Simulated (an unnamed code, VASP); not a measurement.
## MoS2: VASP beside the unnamed code

File INCAR:

```
SYSTEM = MoS2
PREC = Accurate
ENCUT = 400
EDIFF = 1E-6
ISMEAR = 0
SIGMA = 0.1
LREAL = .False.
LASPH = .True.
NELM = 120
ALGO = Normal
ISIF = 2
LWAVE = .False.
LCHARG = .True.
LDIPOL = .True.
IDIPOL = 3
DIPOL = 0.5 0.5 0.255
GGA = PE
IVDW = 12
LELF = .True.
LVHAR = .True.
LVACPOTAV = .True.
NBANDS = 20
GGA_COMPAT = .False.
NELMDL = -8
```

The input KPOINTS:

```
regular mesh
0
Gamma
  12 12 1
  0 0 0
```

File POSCAR:

```
MoS2
1.0
    3.1348191770      0.0000000000      0.0000000000
   -1.5674095885      2.7148330435      0.0000000000
    0.0000000000      0.0000000000     23.9379461696
Mo S
1 2
Direct
    0.0000000000      0.0000000000      0.2552218348
    0.3333333333      0.6666666667      0.3224576173
    0.6666666667      0.3333333333      0.1879860523
```

Input for the unnamed code:

```yaml
crystal:
  lattice:
    - [3.134819177, 0.0, 0.0]
    - [-1.5674095885, 2.7148330435, 0.0]
    - [0.0, 0.0, 23.9379461696]
  atoms:
    - { symbol: Mo, position: [0.0, 0.0, 0.2552218348] }
    - { symbol: S, position: [0.3333333333, 0.6666666667, 0.3224576173] }
    - { symbol: S, position: [0.6666666667, 0.3333333333, 0.1879860523] }
kpoints:
  mp_grid: { grid: [12, 12, 1] }
hamiltonian:
  xc: pbe
  pseudopotentials: { kind: paw, paw: { folder: soft_1 } }
  dispersion: d3bj
scf:
  occupations: { method: gaussian, width: 0.1 }
  lower_state_search: full
output:
  forces: true
  eigenvalues: true
efield:
  axis: 3
  dipole_correction: true
  ramp_width: 0.04
accuracy: medium
```

Alike in both runs: task single point; functional PBE; dispersion D3(BJ); k mesh 12 × 12 × 1; occupations gaussian, width 0.1 eV; no spin polarisation.

|  | VASP | unnamed code |
| --- | --- | --- |
| version | VASP 6.6.1 | unnamed code |
| potentials or method | VASP PAW PBE potentials, release 64 (Mo_sv, S) | scalar-relativistic, plane waves, PAW |
| plane-wave cutoff (eV) | 400 | 420 |
| valence electrons in the cell | 26 | 26 |

VASP gave:

```
gap on the k mesh at the Fermi level (eV) : none
rms of the force components (eV/Å)        : 0.006
```

Q: Which values does the unnamed code return?

A: gap on the k mesh at the Fermi level (eV): none; rms of the force components (eV/Å): 0.004.

Atom by atom the forces differ by 0.003 eV/Å (rms over components). A gap of «none» marks a metal or a gap that the smearing closes.

How long it took:

|  | VASP | unnamed code |
| --- | --- | --- |
| wall time | not given | 25 s |
| run on | 1 core | 2 threads |
| processor | Intel Xeon 6975P-C (Granite Rapids) | Intel Xeon 6975P-C (Granite Rapids) |
| launch command | `mpirun -np 1 vasp_std > vasp.out` | `dft run input.yaml --threads 2 --pin off --max-ram 6144MiB --backend cpu --events-out ev --progress --plain --runs-dir out` |

Each time is that of a single run on a shared host, so it is rough. A run may also have computed things that aren't shown. The unnamed code was a development build.
